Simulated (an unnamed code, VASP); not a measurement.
**S in VASP and in the unnamed code**

```xyz
4
Lattice="5.6781 0.0000 0.0000 0.0000 5.6781 0.0000 0.0000 0.0000 2.9496" Properties=species:S:1:pos:R:3 pbc="T T T"
S     5.0159    5.1659    1.4748
S     0.6621    0.6621    1.4748
S     2.1769    3.5011    0.0000
S     3.5011    2.1769    0.0000
```

Change from the starting cell: one atom moved.

Alike in both runs: task single point; functional PBEsol; k mesh 8 × 8 × 12; occupations gaussian, width 0.1 eV; no spin polarisation.

|  | VASP | unnamed code |
| --- | --- | --- |
| version | VASP 6.6.1 | unnamed code |
| potentials or method | VASP PAW PBE potentials, release 64 (S) | scalar-relativistic, plane waves, PAW |
| plane-wave cutoff (eV) | 520 | 420 |
| valence electrons in the cell | 24 | 24 |

The unnamed code gave:

```
gap on the k mesh at the Fermi level (eV)                     : none
pressure (GPa)                                                : 4.5
traceless stress, the component that is largest in VASP (GPa) : 6.29
rms of the force components (eV/Å)                            : 2.114
```

**Question.** What did VASP give for the same quantities?

**Answer.** gap on the k mesh at the Fermi level (eV): none; pressure (GPa): 3.9; traceless stress, the component that is largest in VASP (GPa): 6.07; rms of the force components (eV/Å): 1.942.

VASP's potentials were made for PBE, not for PBEsol. Atom by atom the forces differ by 0.185 eV/Å (rms over components). A gap of «none» marks a metal or a gap that the smearing closes.

How long it took:

|  | VASP | unnamed code |
| --- | --- | --- |
| wall time | not given | 15 s |
| run on | 1 core | 1 thread |
| processor | virtual AMD Turin | not recorded |
| launch command | `mpirun -np 1 vasp_std > vasp.out` | `dft run input.yaml --threads 1 --pin off --max-ram 1331MiB --backend cpu --events-out ev --progress --plain --runs-dir out` |

Each run was timed once on a shared host, so it is rough. A time includes anything else that the run computed. The unnamed code was a development build. These times show the scale of the cost.
